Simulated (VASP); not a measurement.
# NiPNF (P4/nmm) in VASP: single point with r2SCAN+U

Aim: the single point of NiPNF with r2SCAN+U.

Everything below comes from runs of VASP 6.6.1. Logs are shortened: lines on timing, memory, paths and dates and some standing lists are left out, and cuts for length are marked.

## (1) The cell of the first run

It takes space group P4/nmm (No. 129, tetragonal). Conventional cell: a = 3.508 Å, b = 3.508 Å, c = 7.978 Å, α = 90.00°, β = 90.00°, γ = 90.00°. Within 3.0 Å of N (site symmetry 4mm) lie 4 F at 2.20 Å and 4 P at 2.90 Å. Ni (site symmetry -4m2) has 4 P at 2.10 Å and 4 Ni at 2.48 Å within 2.8 Å. P (site symmetry 4mm) has 4 Ni at 2.10 Å and 4 N at 2.90 Å within 3.0 Å. F (site symmetry -4m2) has 4 N at 2.20 Å and 4 F at 2.48 Å within 2.9 Å.

## (2) Single point, r2SCAN+U

Contents of POSCAR:

```
NiPNF
1.0
    3.5080350300      0.0000000000      0.0000000000
    0.0000000000      3.5080350300      0.0000000000
    0.0000000000      0.0000000000      7.9775574300
N Ni P F
2 2 2 2
Direct
    0.2500000000      0.2500000000      0.3334300000
    0.7500000000      0.7500000000      0.6665700000
    0.2500000000      0.7500000000      0.0000000000
    0.7500000000      0.2500000000      0.0000000000
    0.7500000000      0.7500000000      0.1444000000
    0.2500000000      0.2500000000      0.8556000000
    0.2500000000      0.7500000000      0.5000000000
    0.7500000000      0.2500000000      0.5000000000
```

Contents of INCAR.step1:

```
PREC = Accurate
ENCUT = 520
ISMEAR = -5
SIGMA = 0.1
LREAL = F
LASPH = T
NELM = 150
LMAXMIX = 4
LDAU = T
LDAUTYPE = 2
LDAUL = -1 2 -1 -1
LDAUU = 0 4.58 0 0
LDAUJ = 0 0 0 0
NBANDS = 37
GGA = PE
ALGO = Normal
EDIFF = 1E-4
LWAVE = T
LCHARG = F
```

Contents of INCAR.step2:

```
PREC = Accurate
ENCUT = 520
EDIFF = 1E-6
ISMEAR = -1
SIGMA = 0.1
LREAL = F
LASPH = T
NELM = 150
ALGO = Normal
ISIF = 2
LWAVE = F
LCHARG = F
LMAXMIX = 4
LDAU = T
LDAUTYPE = 2
LDAUL = -1 2 -1 -1
LDAUU = 0 4.58 0 0
LDAUJ = 0 0 0 0
LDAUPRINT = 1
METAGGA = R2SCAN
LMIXTAU = T
LORBIT = 11
NBANDS = 37
ISTART = 1
```

Contents of KPOINTS:

```
Automatic mesh
0
Gamma
  7 7 3
```

Potentials or basis: VASP PAW PBE potentials, release 64 (N, Ni, P, F).

On the command line:

```sh
$ cat potpaw_PBE.64/N/POTCAR potpaw_PBE.64/Ni/POTCAR potpaw_PBE.64/P/POTCAR potpaw_PBE.64/F/POTCAR > POTCAR
$ cp INCAR.step1 INCAR
$ mpirun -np 1 vasp_std > vasp.out
$ cp INCAR.step2 INCAR
$ mpirun -np 1 vasp_std > vasp.out
```

OUTCAR:

```text
PREC = Accurate
   ENCUT = 520
   EDIFF = 1E-6
   ISMEAR = -1
   LREAL = F
   LASPH = T
   NELM = 150
   ISIF = 2
   METAGGA = R2SCAN
   LORBIT = 11
   ISTART = 1

 ion  position               nearest neighbor table
   1  0.250  0.250  0.333-
   2  0.750  0.750  0.667-
   3  0.250  0.750  0.000-   5 2.10   6 2.10   6 2.10   5 2.10   4 2.48   4 2.48   4 2.48   4 2.48

   4  0.750  0.250  0.000-   5 2.10   6 2.10   5 2.10   6 2.10   3 2.48   3 2.48   3 2.48   3 2.48

   5  0.750  0.750  0.144-   3 2.10   4 2.10   4 2.10   3 2.10
   6  0.250  0.250  0.856-   3 2.10   4 2.10   3 2.10   4 2.10
   7  0.250  0.750  0.500-
   8  0.750  0.250  0.500-

  LATTYP: Found a simple tetragonal cell.
 ALAT       =     3.5080350300
 C/A-ratio  =     2.2740814621

  Lattice vectors:

 A1 = (   3.5080350300,   0.0000000000,   0.0000000000)
 A2 = (   0.0000000000,   3.5080350300,   0.0000000000)
 A3 = (   0.0000000000,   0.0000000000,   7.9775574300)

Analysis of symmetry for initial positions (statically):
=====================================================================
 Subroutine PRICEL returns:
 Original cell was already a primitive cell.

 Routine SETGRP: Setting up the symmetry group for a
 simple tetragonal supercell.

 Subroutine GETGRP returns: Found 16 space group operations
 (whereof  4 operations were pure point group operations)
 out of a pool of 16 trial point group operations.

The static configuration has the point symmetry C_2h.
 The point group associated with its full space group is D_4h.

Analysis of symmetry for dynamics (positions and initial velocities):
=====================================================================
 Subroutine PRICEL returns:
 Original cell was already a primitive cell.

 Routine SETGRP: Setting up the symmetry group for a
 simple tetragonal supercell.

 Subroutine GETGRP returns: Found 16 space group operations
 (whereof  4 operations were pure point group operations)
 out of a pool of 16 trial point group operations.

The dynamic configuration has the point symmetry C_2h.
 The point group associated with its full space group is D_4h.

 Subroutine INISYM returns: Found 16 space group operations
 (whereof  4 operations are pure point group operations),
 and found     1 'primitive' translations

----------------------------------------------------------------------------------------

                                     Primitive cell

  volume of cell :      98.1743

  direct lattice vectors                    reciprocal lattice vectors
     3.508035030  0.000000000  0.000000000     0.285059867  0.000000000  0.000000000
     0.000000000  3.508035030  0.000000000     0.000000000  0.285059867  0.000000000
     0.000000000  0.000000000  7.977557430     0.000000000  0.000000000  0.125351652

  length of vectors
     3.508035030  3.508035030  7.977557430     0.285059867  0.285059867  0.125351652

  position of ions in fractional coordinates (direct lattice)
     0.250000000  0.250000000  0.333430000
     0.750000000  0.750000000  0.666570000
     0.250000000  0.750000000  0.000000000
     0.750000000  0.250000000  0.000000000
     0.750000000  0.750000000  0.144400000
     0.250000000  0.250000000  0.855600000
[... 133 lines left out ...]

spin component  2

  0.8778  0.0000 -0.0000 -0.0000 -0.0000
  0.0000  0.8817 -0.0000  0.0000  0.0000
 -0.0000 -0.0000  0.9206  0.0000  0.0000
 -0.0000  0.0000  0.0000  0.8817  0.0000
 -0.0000  0.0000  0.0000  0.0000  0.8705

 occupancies and eigenvectors

  o =  0.8705  v =  0.0000 -0.0000  0.0000 -0.0000 -1.0000  0.0000  0.0000  0.0000  0.0000  0.0000      0.0000  0.0000  0.0000  0.0000  0.0000  0.0000  0.0000  0.0000  0.0000  0.0000
  o =  0.8705  v =  0.0000  0.0000  0.0000  0.0000  0.0000  0.0000 -0.0000  0.0000 -0.0000 -1.0000      0.0000  0.0000  0.0000  0.0000  0.0000  0.0000  0.0000  0.0000  0.0000  0.0000
  o =  0.8778  v =  1.0000  0.0000  0.0000  0.0000  0.0000  0.0000  0.0000  0.0000  0.0000  0.0000      0.0000  0.0000  0.0000  0.0000  0.0000  0.0000  0.0000  0.0000  0.0000  0.0000
  o =  0.8778  v =  0.0000  0.0000  0.0000  0.0000  0.0000  1.0000  0.0000  0.0000  0.0000  0.0000      0.0000  0.0000  0.0000  0.0000  0.0000  0.0000  0.0000  0.0000  0.0000  0.0000
  o =  0.8817  v =  0.0000 -0.7109  0.0000  0.7033  0.0000  0.0000  0.0000  0.0000  0.0000  0.0000      0.0000  0.0000  0.0000  0.0000  0.0000  0.0000  0.0000  0.0000  0.0000  0.0000
  o =  0.8817  v =  0.0000  0.0000  0.0000  0.0000  0.0000  0.0000 -0.7109  0.0000  0.7033  0.0000      0.0000  0.0000  0.0000  0.0000  0.0000  0.0000  0.0000  0.0000  0.0000  0.0000
  o =  0.8817  v =  0.0000 -0.7033 -0.0000 -0.7109  0.0000  0.0000  0.0000  0.0000  0.0000  0.0000      0.0000  0.0000  0.0000  0.0000  0.0000  0.0000  0.0000  0.0000  0.0000  0.0000
  o =  0.8817  v =  0.0000  0.0000  0.0000  0.0000  0.0000  0.0000 -0.7033 -0.0000 -0.7109  0.0000      0.0000  0.0000  0.0000  0.0000  0.0000  0.0000  0.0000  0.0000  0.0000  0.0000
  o =  0.9206  v =  0.0000  0.0000  0.0000  0.0000  0.0000  0.0000 -0.0000 -1.0000  0.0000 -0.0000      0.0000  0.0000  0.0000  0.0000  0.0000  0.0000  0.0000  0.0000  0.0000  0.0000
  o =  0.9206  v =  0.0000 -0.0000 -1.0000  0.0000 -0.0000  0.0000  0.0000  0.0000  0.0000  0.0000      0.0000  0.0000  0.0000  0.0000  0.0000  0.0000  0.0000  0.0000  0.0000  0.0000

atom =   4  type =  2  l = 2

 onsite density matrix

spin component  1

  0.8778  0.0000  0.0000 -0.0000 -0.0000
  0.0000  0.8817  0.0000 -0.0000  0.0000
  0.0000  0.0000  0.9206  0.0000 -0.0000
 -0.0000 -0.0000  0.0000  0.8817  0.0000
 -0.0000  0.0000 -0.0000  0.0000  0.8705

spin component  2

  0.8778  0.0000  0.0000 -0.0000 -0.0000
  0.0000  0.8817  0.0000 -0.0000  0.0000
  0.0000  0.0000  0.9206  0.0000 -0.0000
 -0.0000 -0.0000  0.0000  0.8817  0.0000
 -0.0000  0.0000 -0.0000  0.0000  0.8705

 occupancies and eigenvectors

  o =  0.8705  v =  0.0000 -0.0000 -0.0000 -0.0000 -1.0000  0.0000  0.0000  0.0000  0.0000  0.0000      0.0000  0.0000  0.0000  0.0000  0.0000  0.0000  0.0000  0.0000  0.0000  0.0000
  o =  0.8705  v =  0.0000  0.0000  0.0000  0.0000  0.0000  0.0000 -0.0000 -0.0000 -0.0000 -1.0000      0.0000  0.0000  0.0000  0.0000  0.0000  0.0000  0.0000  0.0000  0.0000  0.0000
  o =  0.8778  v =  1.0000  0.0000  0.0000  0.0000  0.0000  0.0000  0.0000  0.0000  0.0000  0.0000      0.0000  0.0000  0.0000  0.0000  0.0000  0.0000  0.0000  0.0000  0.0000  0.0000
  o =  0.8778  v =  0.0000  0.0000  0.0000  0.0000  0.0000  1.0000  0.0000  0.0000  0.0000  0.0000      0.0000  0.0000  0.0000  0.0000  0.0000  0.0000  0.0000  0.0000  0.0000  0.0000
  o =  0.8817  v =  0.0000 -0.8597 -0.0000  0.5109 -0.0000  0.0000  0.0000  0.0000  0.0000  0.0000      0.0000  0.0000  0.0000  0.0000  0.0000  0.0000  0.0000  0.0000  0.0000  0.0000
  o =  0.8817  v =  0.0000  0.0000  0.0000  0.0000  0.0000  0.0000 -0.8597 -0.0000  0.5109 -0.0000      0.0000  0.0000  0.0000  0.0000  0.0000  0.0000  0.0000  0.0000  0.0000  0.0000
  o =  0.8817  v =  0.0000  0.5109  0.0000  0.8597 -0.0000  0.0000  0.0000  0.0000  0.0000  0.0000      0.0000  0.0000  0.0000  0.0000  0.0000  0.0000  0.0000  0.0000  0.0000  0.0000
  o =  0.8817  v =  0.0000  0.0000  0.0000  0.0000  0.0000  0.0000  0.5109  0.0000  0.8597 -0.0000      0.0000  0.0000  0.0000  0.0000  0.0000  0.0000  0.0000  0.0000  0.0000  0.0000
  o =  0.9206  v =  0.0000  0.0000  0.0000  0.0000  0.0000  0.0000 -0.0000  1.0000 -0.0000 -0.0000      0.0000  0.0000  0.0000  0.0000  0.0000  0.0000  0.0000  0.0000  0.0000  0.0000
  o =  0.9206  v =  0.0000 -0.0000  1.0000 -0.0000 -0.0000  0.0000  0.0000  0.0000  0.0000  0.0000      0.0000  0.0000  0.0000  0.0000  0.0000  0.0000  0.0000  0.0000  0.0000  0.0000

 number of electron      53.9999964 magnetization

 Free energy of the ion-electron system (eV)
  ---------------------------------------------------
  ext. energy  EPLUGINS =         0.00000000
  ---------------------------------------------------
  free energy    TOTEN  =       -50.07784545 eV

  energy without entropy =      -49.82019738  energy(sigma->0) =      -49.94902141

 E-fermi :   4.0354     XC(G=0): -11.5242

 val. band max:        4.0303442004   @ k =   0.0000   0.0000   0.0000
 cond. band min:       4.0398278160   @ k =   0.0000   0.0000   0.3333
 fundamental gap:      0.0094836155
 Fermi energy:         4.0353831731

 k-point     1 :       0.0000    0.0000    0.0000
  band No.  band energies     occupation
      1     -19.5603      2.00000
      2     -18.3478      2.00000
      3     -10.2825      2.00000
      4     -10.1466      2.00000
      5      -8.5271      2.00000
      6      -7.1580      2.00000
[... 789 lines left out ...]
     36      12.3969      0.00000
     37      13.4046      0.00000

------------------------ aborting loop because EDIFF is reached ----------------------------------------

  FORCE on cell =-STRESS in cart. coord.  units (eV):
  Direction    XX          YY          ZZ          XY          YZ          ZX
  --------------------------------------------------------------------------------------
  -------------------------------------------------------------------------------------
  Total        1.2458317      1.2458317     -3.3566516      0.0000000      0.0000000     -0.0000000
  in kB       20.3316290     20.3316290    -54.7796262      0.0000000      0.0000000     -0.0000000
  external PRESSURE =      -4.7054561 kB  Pullay stress =       0.0000000 kB

 VOLUME and BASIS-vectors are now :
 -----------------------------------------------------------------------------
  energy-cutoff  :      520.00
  volume of cell :       98.17
      direct lattice vectors                 reciprocal lattice vectors
     3.508035030  0.000000000  0.000000000     0.285059867  0.000000000  0.000000000
     0.000000000  3.508035030  0.000000000     0.000000000  0.285059867  0.000000000
     0.000000000  0.000000000  7.977557430     0.000000000  0.000000000  0.125351652

 POSITION                                       TOTAL-FORCE (eV/Angst)
 -----------------------------------------------------------------------------------
      0.87701      0.87701      2.65996         0.000000     -0.000000      0.030833
      2.63103      2.63103      5.31760        -0.000000     -0.000000     -0.030833
      0.87701      2.63103      0.00000        -0.000000      0.000000      0.000000
      2.63103      0.87701      0.00000         0.000000     -0.000000      0.000000
      2.63103      2.63103      1.15196        -0.000000     -0.000000      2.706405
      0.87701      0.87701      6.82560        -0.000000      0.000000     -2.706405
      0.87701      2.63103      3.98878         0.000000     -0.000000      0.000000
      2.63103      0.87701      3.98878        -0.000000      0.000000      0.000000
 -----------------------------------------------------------------------------------
    total drift:                                0.000000      0.000000     -0.000000

  FREE ENERGIE OF THE ION-ELECTRON SYSTEM (eV)
  ---------------------------------------------------
  free  energy   TOTEN  =       -50.0778454527 eV

  energy  without entropy=      -49.8201973770  energy(sigma->0) =      -49.94902141

 total charge

# of ion       s       p       d       tot
------------------------------------------
    1        1.416   1.771   0.000   3.187
    2        1.416   1.771   0.000   3.187
    3        0.587   0.717   8.821  10.125
    4        0.587   0.717   8.821  10.125
    5        1.090   1.355   0.000   2.445
    6        1.090   1.355   0.000   2.445
    7        1.772   4.139   0.000   5.911
    8        1.772   4.139   0.000   5.911
--------------------------------------------------
tot          9.729  15.964  17.642  43.335
```

It took 3.4 min on 1 thread of Intel Xeon Platinum 8488C (Sapphire Rapids), shared host; peak memory 0.25 GiB.

What came out:

```yaml
Free_energy: -50.0778 eV
Pressure: -0.5 GPa
Largest_force: 2.706 eV/Å
Band_gap_on_the_k_mesh: zero (bands 27 and 28 overlap by 0.81 eV)
Valence_electrons_inside_the_program's_atomic_spheres: N 3.19; Ni 10.12; P 2.44; F 5.91
```

Forces in eV/Å, atoms in the order of the input:
```
N    0.000  0.000  0.031
N    0.000  0.000 -0.031
Ni   0.000  0.000  0.000
Ni   0.000  0.000  0.000
P    0.000  0.000  2.706
P    0.000  0.000 -2.706
F    0.000  0.000  0.000
F    0.000  0.000  0.000
```

Stress tensor (GPa, compression positive):
```
 2.03  0.00  0.00
 0.00  2.03  0.00
 0.00  0.00 -5.48
```

Eigenvalues of the final occupation matrices:
```tsv
site	spin	trace	eigenvalues
site 3 d	1	4.43	0.87 0.88 0.88 0.88 0.92
site 3 d	2	4.43	0.87 0.88 0.88 0.88 0.92
site 4 d	1	4.43	0.87 0.88 0.88 0.88 0.92
site 4 d	2	4.43	0.87 0.88 0.88 0.88 0.92
```

Caveat: the PAW data sets were made with another functional, which shifts forces and pressure a little; the run has no spin polarisation; U without spin polarisation on a metal has little footing. Spin polarisation is off, so any magnetic state and its effect on volume and gap are missing.
